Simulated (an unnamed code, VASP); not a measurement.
Two plane-wave programs on InSb

File POSCAR:

```
InSb
1.0
    0.0327951302      3.3123081488      3.3123081488
    3.3123081488      0.0327951302      3.3123081488
    3.3123081488      3.3123081488      0.0327951302
In Sb
1 1
Direct
    0.0007615626      0.0007615626      0.0007615626
    0.2492384374      0.2492384374      0.2492384374
```

The input INCAR.step1:

```
PREC     = Accurate       # precision mode
ENCUT    = 520            # plane-wave cutoff, eV
EDIFF    = 1E-5           # SCF threshold, eV
ISMEAR   = -1             # smearing method
SIGMA    = 0.02           # smearing width, eV
LREAL    = False          # projectors in reciprocal space
LASPH    = True           # aspherical terms in the spheres
NELM     = 60             # most SCF steps
ALGO     = Normal         # electronic algorithm
ISIF     = 2              # what is computed and relaxed
LWAVE    = True           # write WAVECAR
LCHARG   = False          # write CHGCAR
GGA      = PE             # functional
NBANDS   = 16             # bands
```

INCAR.step2

```
PREC     = Accurate       # precision mode
ENCUT    = 520            # plane-wave cutoff, eV
EDIFF    = 1E-6           # SCF threshold, eV
ISMEAR   = -1             # smearing method
SIGMA    = 0.02           # smearing width, eV
LREAL    = False          # projectors in reciprocal space
LASPH    = True           # aspherical terms in the spheres
NELM     = 60             # most SCF steps
ALGO     = Normal         # electronic algorithm
ISIF     = 2              # what is computed and relaxed
LWAVE    = False          # write WAVECAR
LCHARG   = False          # write CHGCAR
GGA      = PE             # functional
LHFCALC  = True           # exact exchange
HFSCREEN = 0.2079         # screening, 1/A
PRECFOCK = Normal       
ISTART   = 1            
NBANDS   = 16             # bands
```

KPOINTS

```
Automatic mesh
0
Gamma
  4 4 4
```

Input for the unnamed code:

```yaml
crystal:
  lattice:
    - [0.0327951302, 3.3123081488, 3.3123081488]
    - [3.3123081488, 0.0327951302, 3.3123081488]
    - [3.3123081488, 3.3123081488, 0.0327951302]
  atoms:
    - { symbol: In, position: [0.0007615626, 0.0007615626, 0.0007615626] }
    - { symbol: Sb, position: [0.2492384374, 0.2492384374, 0.2492384374] }
kpoints:
  mp_grid: { grid: [4, 4, 4] }
  band_path:
    path:
      - [0.0, 0.0, 0.0]
      - [-0.5, -0.5, 0.0]
      - [-0.375, -0.375, 0.25]
      - [-0.375, 0.0, 0.375]
      - [0.0, 0.0, 0.5]
      - [-0.5, -0.25, 0.25]
      - [-0.017904, -0.017904, -0.017904]
    npoints: 1
hamiltonian:
  xc: hse06
scf:
  occupations: { method: fermi_dirac, width: 0.02 }
  n_extra_bands: 4
output:
  forces: true
  stress: true
  eigenvalues: true
```

Change from the starting cell: shear_111 strain +1.5%.

Alike in both runs: task single point; functional HSE06; k mesh 4 × 4 × 4; occupations fermi-dirac, width 0.02 eV; no spin polarisation.

|  | VASP | unnamed code |
| --- | --- | --- |
| version | VASP 6.6.1 | unnamed code |
| potentials or method | VASP PAW PBE potentials, release 64 (In_d, Sb) | plane waves, PAW |
| plane-wave cutoff (eV) | 520 | 420 |
| valence electrons in the cell | 18 | 28 |

```tsv
	VASP	unnamed code	unnamed code less VASP
pressure (GPa)	-1.2	-0.7	+0.47
traceless stress, the component that is largest in VASP (GPa)	-0.27	-0.26	+0.005
rms of the force components (eV/Å)	0.012	0.011	-0.0015
```

Atom by atom the forces differ by 0.001 eV/Å (rms over components). With one functional, cell and mesh, what is left measures potentials, basis and numerics. VASP's potentials hold 18 valence electrons a cell and the unnamed code's 28, so a difference there can come from the potentials and not from the codes. The unnamed code's warnings: stress exchange threshold loose, stress scf threshold loose.

Spin-orbit coupling is off throughout.

Time and hardware:

- unnamed code: 77 s of wall time on 2 threads of an Arm Neoverse N1, started by `dft run input.yaml --threads 2 --pin off --max-ram 2211MiB --backend cpu --events-out ev --progress --plain --runs-dir out`.

Each time is that of a single run on a host shared with other jobs, which can slow it. A time includes anything else that the run computed. The unnamed code was a development build. These times show the scale of the cost.
